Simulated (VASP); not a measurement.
# Al2O5 (Amm2) in VASP: single point with PBE

Aim: the single point of Al2O5 with PBE.

Everything below comes from runs of VASP 6.6.1. Logs are shortened: lines on timing, memory, paths and dates and some standing lists are left out, and cuts for length are marked.

## (1) The cell of the first run

It takes space group Amm2 (No. 38, orthorhombic). The conventional cell has a = 5.551 Å, b = 5.098 Å, c = 5.238 Å, α = 90.00°, β = 90.00°, γ = 90.00°. Within 2.4 Å of Al (site symmetry mm2) lie 4 O at 1.82 to 1.83 Å. Within 2.4 Å of Al (site symmetry mm2) lie 4 O at 1.82 to 1.84 Å. O (site symmetry m) has 2 Al at 1.82 to 1.84 Å and 1 O at 2.43 Å within 2.5 Å. Within 2.4 Å of O (site symmetry m) lie 2 Al at 1.82 to 1.83 Å and 2 O at 1.83 Å. Within 2.4 Å of O (site symmetry mm2) lie 4 O at 1.83 Å.

The cell was generated, and may not be a known phase.

## (2) Single point, PBE

INCAR reads:

```
SYSTEM = Al2O5
PREC = Accurate
ENCUT = 600
EDIFF = 1E-6
ISMEAR = 0
SIGMA = 0.2
LREAL = .FALSE.
LASPH = .TRUE.
NELM = 120
ALGO = Normal
ISIF = 2
LWAVE = .FALSE.
LCHARG = .FALSE.
GGA = PE
NBANDS = 27
GGA_COMPAT = .FALSE.
```

KPOINTS reads:

```
regular mesh
0
G
  3 4 4
  0 0 0
```

POSCAR reads:

```
Al2O5
1.0
    5.5507169196      0.0000000000      0.0000000000
    0.0000000000      2.5489011547      2.6189442949
    0.0000000000     -2.5489011547      2.6189442949
Al O
2 5
Direct
    0.5000000000      0.8071099148      0.8071099148
    0.0000000000      0.4236739078      0.4236739078
    0.0000000000     -0.0740295220      0.4489368052
    0.0000000000      0.4489368052     -0.0740295220
    0.5000000000      0.3055370237      0.8068205031
    0.5000000000      0.8068205031      0.3055370237
    0.5000000000      0.3063774474      0.3063774474
```

Potentials or basis: VASP PAW PBE potentials, release 64 (Al, O).

Run with:

```
cat potpaw_PBE.64/Al/POTCAR potpaw_PBE.64/O/POTCAR > POTCAR
mpirun -np 1 vasp_std > vasp.out
```

OUTCAR:

```text
SYSTEM = Al2O5
   PREC = Accurate
   ENCUT = 600
   EDIFF = 1E-6
   ISMEAR = 0
   LREAL = .FALSE.
   LASPH = .TRUE.
   NELM = 120
   ISIF = 2
   GGA = PE

 ion  position               nearest neighbor table
   1  0.500  0.807  0.807-   5 1.82   6 1.82   6 1.83   5 1.83   7 2.55   7 2.55   7 2.62   7 2.62

   2  0.000  0.424  0.424-   3 1.82   4 1.82   3 1.84   4 1.84
   3  0.000  0.926  0.449-   2 1.82   2 1.84
   4  0.000  0.449  0.926-   2 1.82   2 1.84
   5  0.500  0.306  0.807-   1 1.82   7 1.83   7 1.83   1 1.83
   6  0.500  0.807  0.306-   1 1.82   7 1.83   7 1.83   1 1.83
   7  0.500  0.306  0.306-   5 1.83   6 1.83   6 1.83   5 1.83   1 2.55   1 2.55   1 2.62   1 2.62

  LATTYP: Found a base centered orthorhombic cell.
 ALAT       =     5.0978023094
 B/A-ratio  =     1.0274797397
 C/A-ratio  =     1.0888450714

  Lattice vectors:

 A1 = (   0.0000000000,   2.5489011547,  -2.6189442949)
 A2 = (   0.0000000000,   2.5489011547,   2.6189442949)
 A3 = (   5.5507169196,   0.0000000000,   0.0000000000)

Analysis of symmetry for initial positions (statically):
=====================================================================
 Subroutine PRICEL returns:
 Original cell was already a primitive cell.

 Routine SETGRP: Setting up the symmetry group for a
 base centered orthorhombic supercell.

 Subroutine GETGRP returns: Found  4 space group operations
 (whereof  4 operations were pure point group operations)
 out of a pool of  8 trial point group operations.

The static configuration has the point symmetry C_2v.

Analysis of symmetry for dynamics (positions and initial velocities):
=====================================================================
 Subroutine PRICEL returns:
 Original cell was already a primitive cell.

 Routine SETGRP: Setting up the symmetry group for a
 base centered orthorhombic supercell.

 Subroutine GETGRP returns: Found  4 space group operations
 (whereof  4 operations were pure point group operations)
 out of a pool of  8 trial point group operations.

The dynamic configuration has the point symmetry C_2v.

 Subroutine INISYM returns: Found  4 space group operations
 (whereof  4 operations are pure point group operations),
 and found     1 'primitive' translations

----------------------------------------------------------------------------------------

                                     Primitive cell

  volume of cell :      74.1068

  direct lattice vectors                    reciprocal lattice vectors
     5.550716920  0.000000000  0.000000000     0.180156908  0.000000000  0.000000000
     0.000000000  2.548901155  2.618944295     0.000000000  0.196162962  0.190916623
     0.000000000 -2.548901155  2.618944295     0.000000000 -0.196162962  0.190916623

  length of vectors
     5.550716920  3.654554188  3.654554188     0.180156908  0.273731738  0.273731738

  position of ions in fractional coordinates (direct lattice)
     0.500000000  0.807109915  0.807109915
     0.000000000  0.423673908  0.423673908
     0.000000000  0.925970478  0.448936805
     0.000000000  0.448936805  0.925970478
     0.500000000  0.305537024  0.806820503
     0.500000000  0.806820503  0.305537024
     0.500000000  0.306377447  0.306377447

  ion indices of the primitive-cell ions
   primitive index   ion index
                 1           1
                 2           2
                 3           3
                 4           4
                 5           5
                 6           6
                 7           7

----------------------------------------------------------------------------------------

 KPOINTS: regular mesh

Automatic generation of k-mesh.
 Grid dimensions read from file:
 generate k-points for:    3    4    4

 Generating k-lattice:

  Cartesian coordinates                     Fractional coordinates (reciprocal lattice)
     0.060052303  0.000000000  0.000000000     0.333333333  0.000000000  0.000000000
     0.000000000  0.049040740  0.047729156     0.000000000  0.250000000  0.000000000
     0.000000000 -0.049040740  0.047729156     0.000000000  0.000000000  0.250000000

  Length of vectors
     0.060052303  0.068432935  0.068432935

  Shift w.r.t. Gamma in fractional coordinates (k-lattice)
     0.000000000  0.000000000  0.000000000

 Subroutine IBZKPT returns following result:
 ===========================================

 Found     14 irreducible k-points:

 Following reciprocal coordinates:
            Coordinates               Weight
  0.000000  0.000000  0.000000      1.000000
  0.333333  0.000000  0.000000      2.000000
  0.000000  0.250000  0.000000      4.000000
  0.333333  0.250000  0.000000      8.000000
  0.000000  0.500000  0.000000      2.000000
  0.333333  0.500000  0.000000      4.000000
  0.000000  0.250000  0.250000      2.000000
  0.333333  0.250000  0.250000      4.000000
  0.000000  0.500000  0.250000      4.000000
  0.333333  0.500000  0.250000      8.000000
  0.000000 -0.250000  0.250000      2.000000
  0.333333 -0.250000  0.250000      4.000000
  0.000000  0.500000  0.500000      1.000000
  0.333333  0.500000  0.500000      2.000000
   k-points           NKPTS =     14   k-points in BZ     NKDIM =     14   number of bands    NBANDS=     27
   number of dos      NEDOS =    301   number of ions     NIONS =      7
   total plane-waves  NPLWV =  43200
   dimension x,y,z NGX =    48 NGY =   30 NGZ =   30
   dimension x,y,z NGXF=    96 NGYF=   60 NGZF=   60
   ions per type =               2   5
   NGX,Y,Z   is equivalent  to a cutoff of  14.38, 13.65, 13.65 a.u.
   NGXF,Y,Z  is equivalent  to a cutoff of  28.75, 27.29, 27.29 a.u.
 SYSTEM =  Al2O5
   PREC   = accura    normal or accurate (medium, high low for compatibility)
   ISTART =      0    job   : 0-new  1-cont  2-samecut
   ICHARG =      2    charge: 1-file 2-atom 10-const
   ISPIN  =      1    spin polarized calculation?
   LNONCOLLINEAR =      F non collinear calculations
   LSORBIT =      F    spin-orbit coupling
   LASPH  =      T    aspherical Exc in radial PAW
   ENCUT  =  600.0 eV  44.10 Ry    6.64 a.u.  11.09  7.30  7.30*2*pi/ulx,y,z
   NELM   =    120;   NELMIN=  2; NELMDL= -5     # of ELM steps
   EDIFF  = 0.1E-05   stopping-criterion for ELM
   LREAL  =      F    real-space projection
   EDIFFG = 0.1E-04   stopping-criterion for IOM
   NSW    =      0    number of steps for IOM
   IBRION =     -1    ionic relax: 0-MD 1-quasi-New 2-CG
   NFREE  =      0    steps in history (QN), initial steepest desc. (CG)
   ISIF   =      2    stress and relaxation
   ISYM   =      2    0-nonsym 1-usesym 2-fastsym
   POTIM  = 0.5000    time-step for ionic-motion
   TEBEG  =    0.0;   TEEND  =   0.0 temperature during run
   PSTRESS=    0.0 pullay stress
   NELECT =      36.0000    total number of electrons
   NUPDOWN=      -1.0000    fix difference up-down
   EMIN   =  10.00;   EMAX   =-10.00  energy-range for DOS
   EFERMI =   0.00;   METHOD = LEGACY
   ISMEAR =     0;   SIGMA  =   0.20  broadening in eV -4-tet -1-fermi 0-gaus
   EFERMI_NEDOS =   21; number of points for ismear=-14 and -15
   IALGO  =     38    algorithm
   IMIX   =      4    mixing-type and parameters
     AMIX     =   0.40;   BMIX     =  1.00
     AMIX_MAG =   1.60;   BMIX_MAG =  1.00
  volume/ion in A,a.u.               =      10.59        71.44
  Fermi-wavevector in a.u.,A,eV,Ry     =   1.286934  2.431952 22.533951  1.656199
  Thomas-Fermi vector in A             =   2.418978
   LORBIT       =      0    0 simple, 1 ext, 2 COOP (PROOUT), +10 PAW based schemes
   GGA     = PE    functional components
   LHFCALC =     F    Hartree Fock is set to
   AEXX    =    0.0000 exact exchange contribution
   IVDW    =     0    specifies the selected vdW correction
   LEPSILON=     F    determine dielectric tensor
   LRPA    =     F    only Hartree local field effects (RPA)
 non-spin polarized calculation
 Gauss-broadening in eV      SIGMA  =   0.20
  energy-cutoff  :      600.00
  volume of cell :       74.11
 maximum number of plane-waves:      2484
 NGX is ok and might be reduce to    48

 number of electron      36.0000005 magnetization

 Free energy of the ion-electron system (eV)
  ---------------------------------------------------
  ext. energy  EPLUGINS =         0.00000000
  ---------------------------------------------------
  free energy    TOTEN  =       -40.79754111 eV

  energy without entropy =      -40.73369025  energy(sigma->0) =      -40.76561568

 E-fermi :   3.4771     XC(G=0): -10.3317

 val. band max:        3.4770416633   @ k =   0.3333   0.0000   0.0000
 cond. band min:       3.4828750034   @ k =   0.0000   0.0000   0.0000
 fundamental gap:      0.0058333401
 Fermi energy:         3.4770791293

 k-point     1 :       0.0000    0.0000    0.0000
  band No.  band energies     occupation
      1     -17.8307      2.00000
      2     -14.3000      2.00000
      3     -13.8949      2.00000
      4     -12.3683      2.00000
      5     -10.6892      2.00000
      6      -4.4603      2.00000
[... 19 lines left out ...]
     26      14.5899      0.00000
     27      14.7216      0.00000

 k-point     2 :       0.3333    0.0000    0.0000
  band No.  band energies     occupation
      1     -17.8201      2.00000
      2     -14.3310      2.00000
      3     -13.8884      2.00000
      4     -12.3773      2.00000
      5     -10.6901      2.00000
      6      -4.4552      2.00000
[... 19 lines left out ...]
     26      14.8657      0.00000
     27      15.7767      0.00000

 k-point     3 :       0.0000    0.2500    0.0000
  band No.  band energies     occupation
      1     -17.4244      2.00000
      2     -14.3861      2.00000
      3     -14.0237      2.00000
      4     -12.6369      2.00000
      5     -11.3345      2.00000
      6      -4.1135      2.00000
[... 294 lines left out ...]
      1     -15.1222      2.00000
      2     -14.9773      2.00000
      3     -14.6951      2.00000
      4     -13.2751      2.00000
      5     -13.0736      2.00000
      6      -4.6119      2.00000
[... 19 lines left out ...]
     26      13.6347      0.00000
     27      16.7200      0.00000

 k-point    14 :       0.3333    0.5000    0.5000
  band No.  band energies     occupation
      1     -15.1142      2.00000
      2     -14.9630      2.00000
      3     -14.6886      2.00000
      4     -13.2949      2.00000
      5     -13.0998      2.00000
      6      -4.6173      2.00000
[... 19 lines left out ...]
     26      14.1975      0.00000
     27      15.5543      0.00000

------------------------ aborting loop because EDIFF is reached ----------------------------------------

  FORCE on cell =-STRESS in cart. coord.  units (eV):
  Direction    XX          YY          ZZ          XY          YZ          ZX
  --------------------------------------------------------------------------------------
  -------------------------------------------------------------------------------------
  Total       -0.0466367     -0.2882990     -0.2444438      0.0000000      0.0000000      0.0000000
  in kB       -1.0082780     -6.2329742     -5.2848331      0.0000000      0.0000000      0.0000000
  external PRESSURE =      -4.1753618 kB  Pullay stress =       0.0000000 kB

 VOLUME and BASIS-vectors are now :
 -----------------------------------------------------------------------------
  energy-cutoff  :      600.00
  volume of cell :       74.11
      direct lattice vectors                 reciprocal lattice vectors
     5.550716920  0.000000000  0.000000000     0.180156908  0.000000000  0.000000000
     0.000000000  2.548901155  2.618944295     0.000000000  0.196162962  0.190916623
     0.000000000 -2.548901155  2.618944295     0.000000000 -0.196162962  0.190916623

 POSITION                                       TOTAL-FORCE (eV/Angst)
 -----------------------------------------------------------------------------------
      2.77536      0.00000      4.22755         0.000000      0.000000      0.032275
      0.00000      0.00000      2.21916         0.000000      0.000000     -0.008547
      0.00000      1.21591      3.60081         0.000000     -0.014083     -0.011052
      0.00000     -1.21591      3.60081         0.000000      0.014083     -0.011052
      2.77536     -1.27772      2.91320         0.000000      0.019232      0.007523
      2.77536      1.27772      2.91320         0.000000     -0.019232      0.007523
      2.77536      0.00000      1.60477         0.000000      0.000000     -0.016671
 -----------------------------------------------------------------------------------
    total drift:                                0.000000      0.000001      0.000528

  FREE ENERGIE OF THE ION-ELECTRON SYSTEM (eV)
  ---------------------------------------------------
  free  energy   TOTEN  =       -40.7975411139 eV

  energy  without entropy=      -40.7336902526  energy(sigma->0) =      -40.76561568
```

Run time: 39 s. Hardware: 1 thread of Intel Xeon 8481C, shared host; peak memory 0.2 GiB.

Results:

```yaml
Free_energy: -40.7975 eV
Pressure: -0.4 GPa
Largest_force: 0.032 eV/Å
Band_gap_on_the_k_mesh: zero (bands 18 and 19 overlap by 1.13 eV)
```

Forces in eV/Å, atoms in the order of the input:
```
Al   0.000  0.000  0.032
Al   0.000  0.000 -0.009
O    0.000 -0.014 -0.011
O    0.000  0.014 -0.011
O    0.000  0.019  0.008
O    0.000 -0.019  0.008
O    0.000  0.000 -0.017
```

Caveat: the k points lie up to 0.43 Å⁻¹ apart, too coarse for converged energies and pressures of a metal.
